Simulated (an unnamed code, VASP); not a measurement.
**Sn: VASP beside the unnamed code**

INCAR

```
SYSTEM = Sn
  PREC = Accurate
  ENCUT = 520
  EDIFF = 1E-6
  ISMEAR = 0
  SIGMA = 0.15
  LREAL = .FALSE.
  LASPH = .TRUE.
  NELM = 80
  ALGO = Fast
  ISIF = 2
  LWAVE = .FALSE.
  LCHARG = .FALSE.
  GGA = PS
  IVDW = 12
  NBANDS = 13
```

KPOINTS

```
regular mesh
0
G
  20 20 20
  0 0 0
```

The input POSCAR:

```
Sn
1.0
   -2.1872157555      2.1872157555      1.4216902411
    2.1872157555     -2.1872157555      1.4216902411
    2.1872157555      2.1872157555     -1.4216902411
Sn
1
Direct
    0.0000000000      0.0000000000      0.0000000000
```

Input for the unnamed code:

```yaml
crystal:
  lattice:
    - [-2.1872157555, 2.1872157555, 1.4216902411]
    - [2.1872157555, -2.1872157555, 1.4216902411]
    - [2.1872157555, 2.1872157555, -1.4216902411]
  atoms:
    - { symbol: Sn, position: [0.0, 0.0, 0.0] }
basis:
  ecutwfc: 420
kpoints:
  mp_grid: { grid: [20, 20, 20] }
hamiltonian:
  xc: pbesol
  dispersion: d3bj
scf:
  occupations: { method: gaussian, width: 0.15 }
output:
  forces: true
  stress: true
  eigenvalues: true
```

Alike in both runs: task single point; functional PBEsol; dispersion D3(BJ); k mesh 20 × 20 × 20; occupations gaussian, width 0.15 eV; no spin polarisation.

```csv
,VASP,unnamed code
version,VASP 6.6.1,unnamed code
potentials or method,"VASP PAW PBE potentials, release 64 (Sn_d)","scalar-relativistic, plane waves, PAW"
plane-wave cutoff (eV),520,420
valence electrons in the cell,14,14
```

|  | VASP | unnamed code | unnamed code less VASP |
| --- | --- | --- | --- |
| gap on the k mesh at the Fermi level (eV) | none | none | - |
| pressure (GPa) | 0.5 | 0.6 | +0.10 |
| traceless stress, the component that is largest in VASP (GPa) | 10.05 | 10.08 | +0.027 |

VASP's potentials were made for PBE, not for PBEsol. A gap of «none» marks a metal or a gap that the smearing closes.

How long it took:

- unnamed code: 19 s of wall time on 1 thread of an Intel Xeon at 2.5 GHz (Skylake/Cascade Lake), started by `dft run input.yaml --threads 1 --pin off --max-ram 2560MiB --backend cpu --events-out ev --progress --plain --runs-dir out`.

Each time is that of a single run on a shared host, so it is rough. A run may also have computed things that aren't shown. The unnamed code was a development build. These times show the scale of the cost.
